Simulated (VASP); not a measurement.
TlCl:

```xyz
2
Lattice="3.7462 0.0000 0.0000 0.0000 3.7462 0.0000 0.0000 0.0000 3.7462" Properties=species:S:1:pos:R:3 pbc="T T T"
Tl    0.0000    0.0000    0.0000
Cl    1.8731    1.8731    1.8731
```

This cell differs from its parent crystal: strain -1.2%.

Base run:

| Quantity | Value |
| --- | --- |
| Program | VASP 6.6.1 |
| Functional | PBE |
| Potentials or basis | VASP PAW PBE potentials, release 64 (Tl_d, Cl) |
| Cutoff | 500 eV |
| k mesh | 4 × 4 × 4 |
| Occupations | gaussian, width 0.01 eV |
| Spin | no spin polarisation |

Its results: band gap on the k mesh 1.89 eV; pressure 3.7 GPa.

Q: The run is repeated on the same cell with these changes: functional from PBE to HSE06; cutoff from 500 eV to 400 eV. What comes out?

A: Band gap on the k mesh 2.62 eV; pressure 3.2 GPa.

Caveats: the cell stands under pressure; spin-orbit coupling is left out, which moves the levels of the heavy elements; the PAW data sets were made with another functional, which shifts forces and pressure a little (at least some runs).

A k mesh can miss the band edges.

Wall-clock times with 2 atoms in the input: PBE single point, 5.8 s; HSE06 single point, 5.2 min. They ran on one MPI rank of Intel Xeon Platinum 8488C (Sapphire Rapids). Launch command: `mpirun -np 1 vasp_std > vasp.out`. This isn't a like-for-like benchmark. The hosts were shared, so the times are rough.
